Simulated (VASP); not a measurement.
Crystal: BaTiO3.

```
Ba Ti O
1.0
     2.86317    1.65305    2.35650
    -2.86317    1.65305    2.35650
     0.00000   -3.30611    2.35650
Ba Ti O
1 1 3
Direct
  0.99460 0.99460 0.99460
  0.48035 0.48035 0.48035
  0.51120 0.51120 0.02185
  0.02185 0.51120 0.51120
  0.51120 0.02185 0.51120
```

- Program: VASP 6.6.1
- Task: relaxation of cell and atoms
- Functional: PBE
- Dispersion: D3(BJ)
- Potentials or basis: VASP PAW PBE potentials, release 64 (Ba_sv, Ti_sv, O)
- Cutoff: 600 eV
- k mesh: 9 × 9 × 9
- Occupations: gaussian, width 0.02 eV
- Spin: no spin polarisation

At the start: pressure -1.7 GPa; volume 13.38 Å³/atom.

Q: How do energy, volume and symmetry change on relaxing?

A: Over 12 steps the energy falls by 2.0 meV/atom and the volume is 13.11 Å³/atom (-2.0 %); space group R3m (No. 160, to 0.1 Å) before and after.

Step by step:
```tsv
step	energy change (eV)	largest force (eV/Å)	pressure (GPa)	volume (Å³)
1	0.0000	0.0795	-1.68	66.92
2	-0.0037	0.2680	1.27	65.57
3	-0.0050	0.2045	0.24	66.02
4	-0.0085	0.0909	0.16	65.75
5	-0.0092	0.0715	0.14	65.55
6	-0.0098	0.0467	-0.14	65.65
7	-0.0099	0.0326	-0.30	65.70
8	-0.0101	0.0216	0.05	65.57
9	-0.0101	0.0160	0.00	65.59
10	-0.0101	0.0095	0.00	65.57
11	-0.0101	0.0064	0.00	65.56
12	-0.0101	0.0026	-0.02	65.56
```

Final structure:
```
CELL_PARAMETERS angstrom
2.84652 1.64344 2.33564
-2.84652 1.64344 2.33564
0.00000 -3.28688 2.33564
ATOMIC_POSITIONS crystal
Ba 0.99723 0.99723 0.99723
Ti 0.48383 0.48383 0.48383
O 0.50992 0.50992 0.01830
O 0.01830 0.50992 0.50992
O 0.50992 0.01830 0.50992
```

Cost: the PBE+D3(BJ) cell relaxation behind this (5 atoms in its input) took 20 min of wall time on one MPI rank of virtual AMD Turin. Command: `mpirun -np 1 vasp_std > vasp.out`. The host was shared with other jobs.
